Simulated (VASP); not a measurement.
# Si15O32 (a cell with a defect) in VASP: single point with PBE

Aim: the single point of Si15O32 (a cell with a defect) with PBE.

All numbers are computed with VASP 6.6.1; they aren't measurements. Logs are shortened: lines on timing, memory, paths and dates and some standing lists are left out, and cuts for length are marked.

## (1) The cell of the first run

The cell holds a defect, 47 atoms: a = 10.098 Å, b = 10.098 Å, c = 10.098 Å, α = 119.58°, β = 119.58°, γ = 90.74°.

## (2) Single point, PBE, collinear spin

The input, INCAR:

```
SYSTEM = Si15O32
PREC = Accurate
ENCUT = 520
EDIFF = 1E-6
ISMEAR = 0
SIGMA = 0.01
LREAL = Auto
LASPH = .True.
NELM = 200
ALGO = Normal
ISIF = 2
LWAVE = .False.
LCHARG = .False.
ISPIN = 2
MAGMOM = 0 0 0 0 0 0 0 0 0 0 0 0 0 0 0 0 0 0.08 0.55 0 0.01 0 0 0 0.08 0 0.55 0 0.04 0 0 0 0 0 0.01 0 0 0.55 0.01 0 0.04 0 0 0 0.55 0 0.01
LORBIT = 11
NUPDOWN = 3.0
GGA = PE
NELECT = 253.0
NBANDS = 159
GGA_COMPAT = .False.
```

The input, KPOINTS:

```
regular mesh
0
Gamma
  1 1 1
  0 0 0
```

The input, POSCAR:

```
Si15O32
1.0
   -5.0813926900      5.0813926900      7.0944098900
    5.0813926900     -5.0813926900      7.0944098900
    5.0813926900      5.0813926900     -7.0944098900
Si O
15 32
Direct
    0.0926790733      0.0919453973      0.6849755332
    0.1066359742      0.5953484717      0.2093000015
    0.6012438659      0.1128611717      0.2093091364
    0.4697145028      0.2714038782     -0.0087294978
    0.4743227210      0.7645617951      0.5168713597
    0.9766544363      0.2692613302      0.4861503033
    0.9816228667      0.7717918740      0.0141785939
    0.0214860185      0.2183778509     -0.0087600339
    0.0079953862      0.7162526590      0.4855212383
    0.5433437751      0.2517096599      0.5187375442
    0.5295079084      0.7408660729      0.0116158882
    0.1618644950      0.1486959310      0.2970241346
    0.1441851533      0.6455248485      0.7909149341
    0.6478174706      0.1464843125      0.7957403615
    0.6332875153      0.6470005915      0.2943175197
    0.0302347242      0.1131677002      0.8127293948
    0.0437227083      0.6029448849      0.3326828817
    0.5435309382      0.1195722779      0.3366513137
    0.5763099739      0.6252914821      0.8704325503
    0.0444067271      0.4537568445      0.6635898229
    0.0834678728      0.9586226906      0.2051342545
    0.5063720890      0.4617248829      0.1349279330
    0.5357671272      0.9595230335      0.6704301438
    0.2834496229      0.1955194030      0.8100471633
    0.2921526587      0.7137829991      0.3341622139
    0.7880923290      0.2256233849      0.3299569158
    0.7938857235      0.7461294192      0.8721342340
    0.3554343162      0.2162981248      0.4532370178
    0.3350909022      0.6737265527      0.9176276252
    0.8363942482      0.1675867321      0.9276124345
    0.8176126842      0.6446222824      0.3954594808
    0.1300209839      0.1760385104      0.1388143399
    0.1163357119      0.7129205791      0.6660366996
    0.6349595301      0.2109471275      0.6728987540
    0.6194529599      0.7460939981      0.2033101763
    0.0933106090      0.4088231824      0.0808164048
    0.0607382075      0.9013417348      0.5484333367
    0.6448907381      0.4191275131      0.5761430906
    0.5800638873      0.9265769485      0.0740065604
    0.0797655691      0.2525242341      0.3995898197
    0.0826052924      0.7437578622      0.9206543949
    0.5936311687      0.2570369386      0.9306744583
    0.5968042935      0.7350521348      0.4513418729
    0.4865121351      0.1741667929      0.0846544507
    0.4307111288      0.6543379231      0.5743481653
    0.9882382560      0.1494103127      0.5522530916
    0.9922930912      0.6495737991      0.0778614264
```

Potentials or basis: VASP PAW PBE potentials, release 64 (Si, O).

Launch:

```sh
$ cat potpaw_PBE.64/Si/POTCAR potpaw_PBE.64/O/POTCAR > POTCAR
$ mpirun -np 1 vasp_gam > vasp.out
```

OUTCAR:

```text
SYSTEM = Si15O32
   PREC = Accurate
   ENCUT = 520
   EDIFF = 1E-6
   ISMEAR = 0
   LREAL = Auto
   LASPH = .True.
   NELM = 200
   ISIF = 2
   ISPIN = 2
   LORBIT = 11
   NUPDOWN = 3.0
   GGA = PE
   NELECT = 253.0

 ion  position               nearest neighbor table
   1  0.093  0.092  0.685-  46 1.62  37 1.62  16 1.63  24 1.63   9 3.14   6 3.14
   2  0.107  0.595  0.209-  47 1.62  17 1.63  25 1.63  36 1.63   5 3.09   9 3.11   7 3.12   8 3.14

   3  0.601  0.113  0.209-  39 1.62  26 1.63  18 1.63  44 1.63  10 3.09   6 3.12  11 3.12   4 3.13

   4  0.470  0.271  0.991-  42 1.62  22 1.62  44 1.63  24 1.63   3 3.13  14 3.14  15 3.14
   5  0.474  0.765  0.517-  45 1.63  23 1.63  43 1.64  25 1.66   2 3.09
   6  0.977  0.269  0.486-  20 1.62  40 1.62  26 1.62  46 1.63   3 3.12   1 3.14
   7  0.982  0.772  0.014-  27 1.63  47 1.63  41 1.65  21 1.65   2 3.12
   8  0.021  0.218  0.991-  32 1.62  30 1.62  36 1.63  16 1.63  14 3.13   2 3.14  12 3.14
   9  0.008  0.716  0.486-  33 1.62  31 1.62  17 1.62  37 1.63   2 3.11   1 3.14
  10  0.543  0.252  0.519-  38 1.63  34 1.63  28 1.64  18 1.66   3 3.09
  11  0.530  0.741  0.012-  19 1.63  39 1.63  29 1.64  35 1.65   3 3.12  15 3.14
  12  0.162  0.149  0.297-  28 1.62  21 1.63  40 1.63  32 1.63   8 3.14
  13  0.144  0.646  0.791-  41 1.62  29 1.62  20 1.62  33 1.62
  14  0.648  0.146  0.796-  23 1.62  34 1.62  30 1.63  42 1.63   8 3.13   4 3.14
  15  0.633  0.647  0.294-  43 1.62  35 1.63  31 1.63  22 1.63   4 3.14  11 3.14
  16  0.030  0.113  0.813-   1 1.63   8 1.63
  17  0.044  0.603  0.333-   9 1.62   2 1.63
  18  0.544  0.120  0.337-   3 1.63  10 1.66
  19  0.576  0.625  0.870-  11 1.63
  20  0.044  0.454  0.664-   6 1.62  13 1.62
  21  0.083  0.959  0.205-  12 1.63   7 1.65
  22  0.506  0.462  0.135-   4 1.62  15 1.63
  23  0.536  0.960  0.670-  14 1.62   5 1.63
  24  0.283  0.196  0.810-   1 1.63   4 1.63
  25  0.292  0.714  0.334-   2 1.63   5 1.66
  26  0.788  0.226  0.330-   6 1.62   3 1.63
  27  0.794  0.746  0.872-   7 1.63
  28  0.355  0.216  0.453-  12 1.62  10 1.64
  29  0.335  0.674  0.918-  13 1.62  11 1.64
  30  0.836  0.168  0.928-   8 1.62  14 1.63
  31  0.818  0.645  0.395-   9 1.62  15 1.63
  32  0.130  0.176  0.139-   8 1.62  12 1.63
  33  0.116  0.713  0.666-   9 1.62  13 1.62
  34  0.635  0.211  0.673-  14 1.62  10 1.63
  35  0.619  0.746  0.203-  15 1.63  11 1.65
  36  0.093  0.409  0.081-   8 1.63   2 1.63
  37  0.061  0.901  0.548-   1 1.62   9 1.63
  38  0.645  0.419  0.576-  10 1.63
  39  0.580  0.927  0.074-   3 1.62  11 1.63
  40  0.080  0.253  0.400-   6 1.62  12 1.63
  41  0.083  0.744  0.921-  13 1.62   7 1.65
  42  0.594  0.257  0.931-   4 1.62  14 1.63
  43  0.597  0.735  0.451-  15 1.62   5 1.64
  44  0.487  0.174  0.085-   4 1.63   3 1.63
  45  0.431  0.654  0.574-   5 1.63
  46  0.988  0.149  0.552-   1 1.62   6 1.63
  47  0.992  0.650  0.078-   2 1.62   7 1.63

  LATTYP: Found a body centered tetragonal cell.
 ALAT       =    10.1627853800
 C/A-ratio  =     1.3961546219

  Lattice vectors:

 A1 = (  -5.0813926900,   5.0813926900,   7.0944098900)
 A2 = (   5.0813926900,  -5.0813926900,   7.0944098900)
 A3 = (   5.0813926900,   5.0813926900,  -7.0944098900)

Analysis of symmetry for initial positions (statically):
=====================================================================
 Subroutine PRICEL returns:
 Original cell was already a primitive cell.

 Routine SETGRP: Setting up the symmetry group for a
 body centered tetragonal supercell.

 Subroutine GETGRP returns: Found  1 space group operations
 (whereof  1 operations were pure point group operations)
 out of a pool of 16 trial point group operations.

The static configuration has the point symmetry C_1 .

Analysis of symmetry for dynamics (positions and initial velocities):
=====================================================================
 Subroutine PRICEL returns:
 Original cell was already a primitive cell.

 Routine SETGRP: Setting up the symmetry group for a
 body centered tetragonal supercell.

 Subroutine GETGRP returns: Found  1 space group operations
 (whereof  1 operations were pure point group operations)
 out of a pool of 16 trial point group operations.

The dynamic configuration has the point symmetry C_1 .

Analysis of structural, dynamic, and magnetic symmetry:
=====================================================================
 Subroutine PRICEL returns:
[... 164 lines left out ...]
   NGXF,Y,Z  is equivalent  to a cutoff of  26.34, 26.34, 26.34 a.u.
 SYSTEM =  Si15O32
   PREC   = accura    normal or accurate (medium, high low for compatibility)
   ISTART =      0    job   : 0-new  1-cont  2-samecut
   ICHARG =      2    charge: 1-file 2-atom 10-const
   ISPIN  =      2    spin polarized calculation?
   LNONCOLLINEAR =      F non collinear calculations
   LSORBIT =      F    spin-orbit coupling
   LASPH  =      T    aspherical Exc in radial PAW
   ENCUT  =  520.0 eV  38.22 Ry    6.18 a.u.  18.78 18.78 18.78*2*pi/ulx,y,z
   NELM   =    200;   NELMIN=  2; NELMDL= -5     # of ELM steps
   EDIFF  = 0.1E-05   stopping-criterion for ELM
   LREAL  =      T    real-space projection
   EDIFFG = 0.1E-04   stopping-criterion for IOM
   NSW    =      0    number of steps for IOM
   IBRION =     -1    ionic relax: 0-MD 1-quasi-New 2-CG
   NFREE  =      0    steps in history (QN), initial steepest desc. (CG)
   ISIF   =      2    stress and relaxation
   ISYM   =      2    0-nonsym 1-usesym 2-fastsym
   POTIM  = 0.5000    time-step for ionic-motion
   TEBEG  =    0.0;   TEEND  =   0.0 temperature during run
   PSTRESS=    0.0 pullay stress
   NELECT =     253.0000    total number of electrons
   NUPDOWN=       3.0000    fix difference up-down
   EMIN   =  10.00;   EMAX   =-10.00  energy-range for DOS
   EFERMI =   0.00;   METHOD = LEGACY
   ISMEAR =     0;   SIGMA  =   0.01  broadening in eV -4-tet -1-fermi 0-gaus
   EFERMI_NEDOS =   21; number of points for ismear=-14 and -15
   IALGO  =     38    algorithm
   IMIX   =      4    mixing-type and parameters
     AMIX     =   0.40;   BMIX     =  1.00
     AMIX_MAG =   1.60;   BMIX_MAG =  1.00
  volume/ion in A,a.u.               =      15.59       105.21
  Fermi-wavevector in a.u.,A,eV,Ry     =   1.148509  2.170367 17.947077  1.319073
  Thomas-Fermi vector in A             =   2.285184
   LORBIT       =     11    0 simple, 1 ext, 2 COOP (PROOUT), +10 PAW based schemes
   GGA     = PE    functional components
   LHFCALC =     F    Hartree Fock is set to
   AEXX    =    0.0000 exact exchange contribution
   IVDW    =     0    specifies the selected vdW correction
   LEPSILON=     F    determine dielectric tensor
   LRPA    =     F    only Hartree local field effects (RPA)
 spin polarized calculation
 Gauss-broadening in eV      SIGMA  =   0.01
  energy-cutoff  :      520.00
  volume of cell :      732.73
 maximum number of plane-waves:      9870
 NGX is ok and might be reduce to    80

 number of electron     253.0000003 magnetization       3.0000096

 Free energy of the ion-electron system (eV)
  ---------------------------------------------------
  ext. energy  EPLUGINS =         0.00000000
  ---------------------------------------------------
  free energy    TOTEN  =      -358.05610621 eV

  energy without entropy =     -358.05610621  energy(sigma->0) =     -358.05610621

 E-fermi :   0.4273     XC(G=0):  -8.0610

 val. band max:        0.3699398263   @ k =   0.0000   0.0000   0.0000
 cond. band min:       0.8748371510   @ k =   0.0000   0.0000   0.0000
 fundamental gap:      0.5048973248
 Fermi energy:        -0.0328558650

 spin component 1

 k-point     1 :       0.0000    0.0000    0.0000
  band No.  band energies     occupation
      1     -20.0231      1.00000
      2     -19.6115      1.00000
      3     -19.5900      1.00000
      4     -19.5582      1.00000
      5     -19.4554      1.00000
      6     -19.1583      1.00000
[... 130 lines left out ...]
    137       7.9033      0.00000
    138       7.9538      0.00000
 Fermi energy:         0.4273407430

 spin component 2

 k-point     1 :       0.0000    0.0000    0.0000
  band No.  band energies     occupation
      1     -20.0151      1.00000
      2     -19.5904      1.00000
      3     -19.5817      1.00000
      4     -19.5531      1.00000
      5     -19.4301      1.00000
      6     -19.1346      1.00000
[... 130 lines left out ...]
    137       7.9168      0.00000
    138       8.0024      0.00000
 [bands above 138 left out]

------------------------ aborting loop because EDIFF is reached ----------------------------------------

  FORCE on cell =-STRESS in cart. coord.  units (eV):
  Direction    XX          YY          ZZ          XY          YZ          ZX
  --------------------------------------------------------------------------------------
  -------------------------------------------------------------------------------------
  Total        5.3806412      5.3982467      1.2534774      0.4629820     -1.0013150      1.2053544
  in kB       11.7652953     11.8037914      2.7408502      1.0123551     -2.1894727      2.6356247
  external PRESSURE =       8.7699790 kB  Pullay stress =       0.0000000 kB

 VOLUME and BASIS-vectors are now :
 -----------------------------------------------------------------------------
  energy-cutoff  :      520.00
  volume of cell :      732.73
      direct lattice vectors                 reciprocal lattice vectors
    -5.081392690  5.081392690  7.094409890     0.000000000  0.098398221  0.070478025
     5.081392690 -5.081392690  7.094409890     0.098398221  0.000000000  0.070478025
     5.081392690  5.081392690 -7.094409890     0.098398221  0.098398221  0.000000000

 POSITION                                       TOTAL-FORCE (eV/Angst)
 -----------------------------------------------------------------------------------
      3.47690      3.48436     -3.54970        -0.015029     -0.014349      0.005284
      3.54688     -1.41980      3.49531        -0.028664     -0.012288     -0.025363
     -1.41808      3.54525      3.58123        -0.016806     -0.030945      0.018248
      4.02934      6.04473     -1.77468         0.017289     -0.019656      0.001942
      4.10125      1.15161      5.12226         0.020638     -0.019348      0.095831
     -1.12422      6.06486      5.39009         0.014581     -0.018100      0.002980
[... 39 lines left out ...]
     -1.45620      7.06863      4.15304         0.005112     -0.009097      0.012532
     -1.34585      2.13714     11.09570         0.003543     -0.006300      0.015966
 -----------------------------------------------------------------------------------
    total drift:                                0.015650      0.002343      0.010543

  FREE ENERGIE OF THE ION-ELECTRON SYSTEM (eV)
  ---------------------------------------------------
  free  energy   TOTEN  =      -358.0561062105 eV

  energy  without entropy=     -358.0561062105  energy(sigma->0) =     -358.05610621

 total charge

# of ion       s       p       d       tot
------------------------------------------
    1        0.635   0.980   0.000   1.614
    2        0.640   0.983   0.000   1.623
    3        0.640   0.983   0.000   1.623
    4        0.636   0.979   0.000   1.614
    5        0.649   0.974   0.000   1.622
    6        0.637   0.984   0.000   1.621
[... 39 lines left out ...]
   46        1.545   3.699   0.000   5.244
   47        1.548   3.690   0.000   5.238
--------------------------------------------------
tot         59.246 131.310   0.000 190.556

 magnetization (x)

# of ion       s       p       d       tot
------------------------------------------
    1       -0.000  -0.000   0.000  -0.000
    2       -0.000  -0.001   0.000  -0.001
    3       -0.000  -0.001   0.000  -0.001
    4        0.000  -0.000   0.000  -0.000
    5       -0.004  -0.005   0.000  -0.009
    6       -0.000  -0.000   0.000  -0.000
[... 39 lines left out ...]
   46       -0.000   0.000   0.000   0.000
   47        0.000   0.010   0.000   0.010
--------------------------------------------------
tot          0.029   2.385   0.000   2.414
```

Wall time 13 min (1 thread of Oxide Virtual Turin-like, shared host); peak memory 1.3 GiB.

Results:

```
Free energy                                           : -358.0561 eV
Largest force                                         : 0.115 eV/Å
Net moment                                            : 3.00 μB per cell
Site moments                                          : Si -0.00, -0.01, +0.00 (each value once); O +0.00, +0.08, +0.54, +0.01, -0.00, +0.04, +0.55 (each value once) μB
Valence electrons inside the program's atomic spheres : Si 1.61, 1.62 (each value once); O 5.24, 5.21, 4.92, 5.25, 5.22, 5.23 (each value once)
```

Forces on the atoms (eV/Å):
```
Si  -0.015 -0.014  0.005
Si  -0.029 -0.012 -0.025
Si  -0.017 -0.031  0.018
Si   0.017 -0.020  0.002
Si   0.021 -0.019  0.096
Si   0.015 -0.018  0.003
Si  -0.005  0.078  0.020
Si  -0.020  0.018 -0.001
Si  -0.025  0.009 -0.009
Si  -0.014  0.022 -0.096
Si   0.085 -0.006 -0.018
Si   0.017  0.012  0.017
Si   0.008  0.007 -0.005
Si   0.019  0.020 -0.002
Si   0.013  0.019 -0.016
O    0.009  0.004  0.002
O    0.009 -0.001  0.011
O    0.014  0.002 -0.008
O   -0.110  0.009  0.035
O    0.004  0.004  0.021
O   -0.023 -0.008  0.003
O   -0.012  0.019  0.010
O   -0.024  0.001  0.003
O    0.006  0.003 -0.010
O    0.002  0.016  0.009
O   -0.005 -0.003 -0.006
O    0.011 -0.108 -0.034
O   -0.013 -0.009  0.010
O   -0.010  0.011  0.027
O    0.003  0.001  0.024
O    0.011 -0.004  0.021
O    0.012 -0.007 -0.015
O   -0.004  0.003 -0.016
O   -0.004 -0.016 -0.007
O   -0.003 -0.019  0.000
O    0.009  0.002 -0.005
O   -0.009  0.009 -0.017
O    0.036 -0.008  0.107
O   -0.002  0.006 -0.013
O   -0.013  0.009 -0.014
O    0.024 -0.002 -0.026
O    0.000 -0.002 -0.021
O    0.007 -0.007 -0.020
O    0.002  0.013  0.004
O   -0.007  0.032 -0.093
O    0.005 -0.009  0.013
O    0.004 -0.006  0.016
```

Caveat: the k points lie up to 0.76 Å⁻¹ apart; the cell carries a net charge on a neutralising background, which shifts energy and pressure; the cell is charged against a uniform background, so pressure and absolute levels hang on convention; the total moment is fixed, so each spin has its own Fermi level and the state may be an excited one.
